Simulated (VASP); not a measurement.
A run of VASP 6.6.1:

Contents of INCAR:

```
PREC = Accurate
ENCUT = 600
EDIFF = 1E-7
ISMEAR = 0
SIGMA = 0.2
LREAL = False
LASPH = True
NELM = 120
ALGO = Normal
ISIF = 3
LWAVE = False
LCHARG = False
GGA = PE
IBRION = 2
NSW = 36
EDIFFG = -0.08
GGA_COMPAT = False
NELMIN = 4
```

File KPOINTS:

```
regular mesh
0
Gamma
  5 5 5
```

The input POSCAR:

```
GaO3
1.0
    3.7000000000      0.0000000000      0.0000000000
    0.0000000000      3.7000000000      0.0000000000
    0.0000000000      0.0000000000      3.7000000000
Ga O
1 3
Direct
    0.0000000000      0.0000000000      0.0000000000
    0.5000000000      0.0000000000      0.0000000000
    0.0000000000      0.5000000000      0.0000000000
    0.0000000000      0.0000000000      0.5000000000
```

Potentials or basis: VASP PAW PBE potentials, release 64 (Ga_d, O).

Run with:

```bash
$ cat potpaw_PBE.64/Ga_d/POTCAR potpaw_PBE.64/O/POTCAR > POTCAR
$ mpirun -np 1 vasp_std > vasp.out
```

Hardware: 1 thread of Intel Xeon 8481C, on a shared host.

Problem. Estimate the wall time of this run.

Solution. Wall time 24 s on 1 thread of Intel Xeon 8481C (shared host), peak memory 0.17 GiB. Counts: scf iterations 35, k points 10, ion steps 3.
